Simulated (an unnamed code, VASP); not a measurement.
# BaTiO3 in VASP and in the unnamed code

```xyz
5
Lattice="2.8957 1.6718 2.3771 -2.8957 1.6718 2.3771 0.0000 -3.3437 2.3771" Properties=species:S:1:pos:R:3 pbc="T T T"
Ba    0.0000    0.0000   -0.0229
Ti    0.0000    0.0000    3.4468
O     0.0000    1.6398    2.4700
O    -1.4201   -0.8199    2.4700
O     1.4201   -0.8199    2.4700
```

Alike in both runs: task single point; functional r2SCAN; k mesh 6 × 6 × 6; no spin polarisation.

|  | VASP | unnamed code |
| --- | --- | --- |
| version | VASP 6.6.1 | unnamed code |
| potentials or method | VASP PAW PBE potentials, release 64 (Ba_sv, Ti_sv, O_h) | plane waves, PAW |
| plane-wave cutoff (eV) | 1480 | 500 |
| occupations | gaussian, width 0.01 eV | fixed |
| valence electrons in the cell | 40 | 40 |

|  | VASP | unnamed code | unnamed code less VASP |
| --- | --- | --- | --- |
| gap on the k mesh at the Fermi level (eV) | 2.68 | 2.69 | +0.006 |
| pressure (GPa) | -7.5 | -8.9 | -1.41 |
| traceless stress, the component that is largest in VASP (GPa) | 0.38 | 0.46 | +0.084 |
| rms of the force components (eV/Å) | 0.209 | 0.257 | +0.0479 |

VASP's potentials were made for PBE, not for r2SCAN. Atom by atom the forces differ by 0.049 eV/Å (rms over components).

Spin-orbit coupling is off throughout.

How long it took:

|  | VASP | unnamed code |
| --- | --- | --- |
| wall time | not given | 3.2 s |
| run on | 1 core | 2 threads |
| processor | Intel Xeon Platinum 8559C (Emerald Rapids) | Intel Xeon 6975P-C (Granite Rapids) |
| launch command | `mpirun -np 1 vasp_std > vasp.out` | `dft run input.yaml --threads 2 --pin off --max-ram 3686MiB --backend cpu --events-out ev --progress --plain --runs-dir out` |

Each time is that of a single run on a host shared with other jobs, which can slow it. A run may also have computed things that aren't shown. The unnamed code was a development build.
